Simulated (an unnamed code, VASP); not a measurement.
**Si3IrRu: VASP beside the unnamed code**

```
CELL_PARAMETERS angstrom
3.73986 0.00000 0.00000
-1.86993 3.23881 0.00000
0.00000 0.00000 12.59480
ATOMIC_POSITIONS crystal
Si 0.66667 0.33333 0.44299
Si 0.66667 0.33333 0.05534
Si 0.00000 0.00000 0.24883
Si 0.33333 0.66667 0.55534
Si 0.33333 0.66667 0.94299
Si 0.00000 0.00000 0.74883
Ru 0.33333 0.66667 0.36182
Ru 0.66667 0.33333 0.86182
Ir 0.33333 0.66667 0.14103
Ir 0.66667 0.33333 0.64103
```

Alike in both runs: functional PBE; k mesh 12 × 12 × 4; occupations gaussian, width 0.1 eV; no spin polarisation.

The unnamed code relaxed the structure, and its values are those at the end. VASP's run is a single point on that final structure, the one shown.

|  | VASP | unnamed code |
| --- | --- | --- |
| version | VASP 6.6.1 | unnamed code |
| potentials or method | VASP PAW PBE potentials, release 64 (Si, Ru_pv, Ir) | scalar-relativistic, plane waves, PAW |
| plane-wave cutoff (eV) | 520 | 420 |
| valence electrons in the cell | 70 | 90 |

VASP gave:

| Property | Result |
| --- | --- |
| gap on the k mesh at the Fermi level (eV) | none |
| pressure (GPa) | 0.1 |
| rms of the force components (eV/Å) | 0.006 |

**Question.** Which values does the unnamed code return?

**Answer.** gap on the k mesh at the Fermi level (eV): none; pressure (GPa): 0.0; rms of the force components (eV/Å): 0.002.

A gap of «none» marks a metal or a gap that the smearing closes. VASP's potentials hold 70 valence electrons a cell and the unnamed code's 90, so a difference there can come from the potentials and not from the codes.

Spin-orbit coupling is off throughout.

Time and hardware:

- unnamed code: 280 s of wall time on 1 thread of an AMD EPYC 7R43 (Zen 3), started by `dft run input.yaml --threads 1 --pin off --max-ram 2560MiB --backend cpu --events-out ev --progress --plain --runs-dir out`.

Each time is that of a single run on a host shared with other jobs, which can slow it. The unnamed code's time covers its whole relaxation, of 7 steps. The unnamed code was a development build. These times show the scale of the cost.
